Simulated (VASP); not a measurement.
Write the native input for VASP 6.6.1 that does the following.

```yaml
Task: single point
Functional: PBE
Potentials_or_basis: VASP PAW PBE potentials, release 64 (Al, Ag)
Cutoff: 400 eV
k_mesh: 9 × 9 × 1
Occupations: methfessel-paxton, width 0.1 eV
Spin: no spin polarisation
Dipole_correction: yes
Further_INCAR_settings: ALGO = Normal; EDIFF = 1e-06; NBANDS = 50; NELMDL = -8
```

The structure of Al19Ag lies in POSCAR:

```
Al19Ag
1.0
    5.7145624252      0.0000000000      0.0000000000
   -2.8572812629      4.9489562669      0.0000000000
    0.0000000000      0.0000000000     21.3318491085
Al Ag
19 1
Direct
    0.0000000000      0.0000000000      0.2812695688
    0.0000000000      0.5000000000      0.2812695688
    0.5000000000      1.0000000000      0.2812695688
    0.5000000000      0.5000000000      0.2812695688
    0.3333330000      0.1666670000      0.3906324283
    0.3333330000      0.6666670000      0.3906324283
    0.8333330000      0.1666670000      0.3906324283
    0.8333330000      0.6666670000      0.3906324283
    0.6666670000      0.3333330000      0.5000000000
    0.6666670000      0.8333330000      0.5000000000
    0.1666670000      0.3333330000      0.5000000000
    0.1666670000      0.8333330000      0.5000000000
    0.0000000000      0.5000000000      0.6093628596
    0.0000000000      0.0000000000      0.6093628596
    0.5000000000      0.5000000000      0.6093628596
    0.5000000000      0.0000000000      0.6093628596
    0.3333330000      0.1666670000      0.7187304312
    0.8333330000      0.6666670000      0.7187304312
    0.8333330000      0.1666670000      0.7187304312
    0.3333330000      0.6666670000      0.7187304312
```

The input as run:

INCAR

```
PREC = Accurate
ENCUT = 400
EDIFF = 1E-6
ISMEAR = 1
SIGMA = 0.1
LREAL = F
LASPH = T
NELM = 120
ALGO = Normal
ISIF = 2
LWAVE = F
LCHARG = F
LDIPOL = T
IDIPOL = 3
DIPOL = 0.5 0.5 0.500
GGA = PE
NBANDS = 50
GGA_COMPAT = F
NELMDL = -8
```

KPOINTS

```
Automatic mesh
0
Gamma
  9 9 1
```

Potentials or basis: VASP PAW PBE potentials, release 64 (Al, Ag).

Command:

```bash
$ cat potpaw_PBE.64/Al/POTCAR potpaw_PBE.64/Ag/POTCAR > POTCAR
$ mpirun -np 1 vasp_std > vasp.out
```

It gave:

```yaml
Largest_force: 0.188 eV/Å
Band_gap_on_the_k_mesh: zero (bands 34 and 35 overlap by 1.75 eV)
```

It took 7.2 min on 1 thread of Oxide Virtual Turin-like Processor, with other jobs on the host, peak memory 0.54 GiB.
